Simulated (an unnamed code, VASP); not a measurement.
Given: the input of a run of the unnamed code on PbO2.

Contents of input.yaml:

```yaml
crystal:
  lattice:
    - [0.0, 2.701992, 2.701992]
    - [2.701992, 0.0, 2.701992]
    - [2.701992, 2.701992, 0.0]
  atoms:
    - { symbol: Pb, position: [0.0, 0.0, 0.0] }
    - { symbol: O, position: [0.75, 0.75, 0.75] }
    - { symbol: O, position: [0.25, 0.25, 0.25] }
hamiltonian:
  xc: r2scan0
  pseudopotentials: { kind: paw }
kpoints:
  mp_grid: { grid: [5, 5, 5] }
scf:
  occupations: { method: fermi_dirac, width: 0.05 }
output:
  forces: true
  stress: true
  eigenvalues: true
```

Potentials or basis: unnamed-code PAW.

The run is started by

```bash
$ dft run input.yaml --threads 2 --pin off --max-ram 5632MiB --backend cpu --events-out ev --progress --plain --runs-dir out
```

Translate it to VASP 6.6.1. Potentials there: VASP PAW PBE potentials, release 64 (Pb_d, O).

As run (the cutoff follows the program's own potentials):

The input POSCAR:

```
PbO2
1.0
    0.0000000000      2.7019920000      2.7019920000
    2.7019920000      0.0000000000      2.7019920000
    2.7019920000      2.7019920000      0.0000000000
Pb O
1 2
Direct
    0.0000000000      0.0000000000      0.0000000000
    0.7500000000      0.7500000000      0.7500000000
    0.2500000000      0.2500000000      0.2500000000
```

INCAR.step1

```
SYSTEM = PbO2
PREC = Accurate
ENCUT = 520
EDIFF = 1E-5
ISMEAR = -1
SIGMA = 0.05
LREAL = .FALSE.
LASPH = .TRUE.
NELM = 100
ALGO = Normal
ISIF = 2
LWAVE = .TRUE.
NBANDS = 20
GGA = PE
KPAR = 2
```

The input INCAR.step2:

```
SYSTEM = PbO2
PREC = Accurate
ENCUT = 520
EDIFF = 1E-7
ISMEAR = -1
SIGMA = 0.05
LREAL = .FALSE.
LASPH = .TRUE.
NELM = 100
ALGO = Normal
ISIF = 2
LWAVE = .FALSE.
LCHARG = .TRUE.
METAGGA = R2SCAN
LHFCALC = .TRUE.
AEXX = 0.25
LMIXTAU = .TRUE.
PRECFOCK = Normal
LVHAR = .TRUE.
NBANDS = 20
ISTART = 1
KPAR = 2
```

KPOINTS

```
Automatic mesh
0
G
  5 5 5
  0 0 0
```

Potentials or basis: VASP PAW PBE potentials, release 64 (Pb_d, O).

The run is started by

```sh
$ cat potpaw_PBE.64/Pb_d/POTCAR potpaw_PBE.64/O/POTCAR > POTCAR
$ cp INCAR.step1 INCAR
$ mpirun -np 2 vasp_std > vasp.out
$ cp INCAR.step2 INCAR
$ mpirun -np 2 vasp_std > vasp.out
```

Both were run:

|  | VASP | unnamed code | unnamed code less VASP |
| --- | --- | --- | --- |
| gap on the k mesh at the Fermi level (eV) | none | none | - |
| pressure (GPa) | -14.8 | -15.6 | -0.79 |

VASP's potentials were made for PBE, not for r2SCAN0. A gap of «none» marks a metal or a gap that the smearing closes.

The k mesh is coarse, so the values compare programs but aren't converged. Spin-orbit coupling is off throughout.

Run times:

|  | unnamed code | VASP |
| --- | --- | --- |
| wall time | 26 s | not given |
| run on | 2 threads | 2 cores (one MPI rank each) |
| processor | Intel Xeon Platinum 8259CL (Skylake/Cascade Lake) | Intel Xeon Platinum 8375C (Ice Lake) |
| launch command | `dft run input.yaml --threads 2 --pin off --max-ram 5632MiB --backend cpu --events-out ev --progress --plain --runs-dir out` | `mpirun -np 2 vasp_std > vasp.out` |

Each time is that of a single run on a shared host, so it is rough. A time includes anything else that the run computed. The unnamed code was a development build. These times show the scale of the cost.
